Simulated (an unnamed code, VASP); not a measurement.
## Two plane-wave programs on CaZr2N2

```
Ca Zr N
1.0
     3.39835    0.00000    0.00000
     0.00000    3.39835    0.00000
     0.00000    0.00000    8.73280
Ca Zr N
1 2 2
Cartesian
  0.0000 0.0000 4.3664
  1.6992 1.6992 7.0963
  1.6992 1.6992 1.6365
  0.0000 1.6992 2.7579
  1.6992 0.0000 5.9749
```

Alike in both runs: functional PBE; k mesh 12 × 12 × 4; occupations gaussian, width 0.1 eV; no spin polarisation.

The unnamed code relaxed the structure, and its values are those at the end. VASP's run is a single point on that final structure, the one shown.

|  | VASP | unnamed code |
| --- | --- | --- |
| version | VASP 6.6.1 | unnamed code |
| potentials or method | VASP PAW PBE potentials, release 64 (Ca_sv, Zr_sv, N) | scalar-relativistic, plane waves, PAW |
| plane-wave cutoff (eV) | 520 | 420 |
| valence electrons in the cell | 44 | 44 |

|  | VASP | unnamed code | unnamed code less VASP |
| --- | --- | --- | --- |
| gap on the k mesh at the Fermi level (eV) | none | none | - |
| pressure (GPa) | 0.2 | 0.0 | -0.23 |
| rms of the force components (eV/Å) | 0.014 | 0.002 | -0.0124 |

A gap of «none» marks a metal or a gap that the smearing closes. With one functional, cell and mesh, what is left measures potentials, basis and numerics.

Cost of the runs:

- unnamed code: 256 s of wall time on 1 thread of an Intel Xeon at 2.5 GHz (Skylake/Cascade Lake), started by `dft run input.yaml --threads 1 --pin off --max-ram 2560MiB --backend cpu --events-out ev --progress --plain --runs-dir out`.

Each time is that of a single run on a shared host, so it is rough. The unnamed code's time covers its whole relaxation, of 6 steps. The unnamed code was a development build. These times show the scale of the cost.
